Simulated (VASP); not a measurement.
A run of VASP 6.6.1:

File INCAR:

```
SYSTEM = CaAl15N15
PREC     = Accurate       ! precision mode
ENCUT    = 520            ! plane-wave cutoff, eV
EDIFF    = 1E-8           ! SCF threshold, eV
ISMEAR   = -1             ! smearing method
SIGMA    = 0.01           ! smearing width, eV
LREAL    = Auto         
LASPH    = .TRUE.         ! aspherical terms in the spheres
NELM     = 150            ! most SCF steps
ALGO     = Normal         ! electronic algorithm
ISIF     = 2              ! what is computed and relaxed
LWAVE    = .FALSE.        ! write WAVECAR
LCHARG   = .FALSE.        ! write CHGCAR
ISPIN    = 2              ! spin polarisation
MAGMOM   = 0.01 0 0 0 0.01 0 0 0 0.01 0 0 0 0 0 0 0.05 0.01 0 0 0.04 0.02 0 0.02 0.04 0.02 0 0.02 0.03 0 0 0 ! initial moments
LORBIT   = 11             ! projections on sites
NUPDOWN  = 1.0            ! fixed moment
GGA      = PE             ! functional
LEFG     = .TRUE.       
NELECT   = 129.0        
NBANDS   = 90             ! bands
KPAR     = 2            
NCORE    = 2
```

KPOINTS

```
Automatic mesh
0
Gamma
  2 2 2
  0.5 0.5 0.5
```

Contents of POSCAR:

```
CaAl15N15
1.0
    6.2595139128      0.0000000578      0.0000000000
   -3.1297570064      5.4208980350      0.0000000000
    0.0000000000      0.0000000000     10.0348065929
Al Ca N
15 1 15
Direct
    0.3347825447      0.1642329909      0.2096984794
    0.3306698168      0.1687507198      0.7589887285
    0.1614070691      0.3375516843      0.9958954755
    0.3353241188      0.6726679917      0.2475814853
    0.1546871934      0.7955600896      0.5058306048
    0.3316316338      0.6664094304      0.7535840678
    0.1584613450      0.8273811448      0.9979058013
    0.8265891922      0.1639693572      0.2475942422
    0.7040141203      0.3450587090      0.5059145208
    0.8327671709      0.1677293682      0.7536216509
    0.6717244928      0.3406905287      0.9979949309
    0.8296483445      0.6694369567      0.2504496545
    0.6597460480      0.8394192082      0.5016525659
    0.8278222017      0.6718641431      0.7499592859
    0.6637919571      0.8352392898      1.0002842992
    0.1990934020      0.2993730571      0.4893077481
    0.1659311896      0.3336099453      0.1919964870
    0.3313663269      0.1678453140      0.9497063039
    0.1662387049      0.3329399914      0.7080832464
    0.3429842235      0.6898299460      0.4320015661
    0.1593080841      0.8262042612      0.1882442982
    0.3305943783      0.6723146441      0.9426235396
    0.1660584701      0.8373357709      0.6904876307
    0.8089547413      0.1561325637      0.4320080670
    0.6727767729      0.3396725841      0.1882936512
    0.8265114461      0.1682940250      0.9426300138
    0.6623006085      0.3338050718      0.6905021751
    0.8297228187      0.6698750944      0.4421173218
    0.6670387198      0.8322903172      0.1879802565
    0.8287049675      0.6705714654      0.9378898554
    0.6636954350      0.8357053350      0.6909724375
```

Potentials or basis: VASP PAW PBE potentials, release 64 (Al, Ca_sv, N).

Command:

```console
$ cat potpaw_PBE.64/Al/POTCAR potpaw_PBE.64/Ca_sv/POTCAR potpaw_PBE.64/N/POTCAR > POTCAR
$ mpirun -np 4 vasp_std > vasp.out
```

Hardware: 4 MPI ranks on Intel(R) Xeon(R) 6975P-C (Granite Rapids), on a shared host.

**Question.** How long does it take, and how much memory?

**Answer.** Wall time 5.9 min on 4 MPI ranks on Intel(R) Xeon(R) 6975P-C (Granite Rapids), with other jobs on the host, peak memory 0.51 GiB a rank. Counts: scf iterations 22, k points 12.
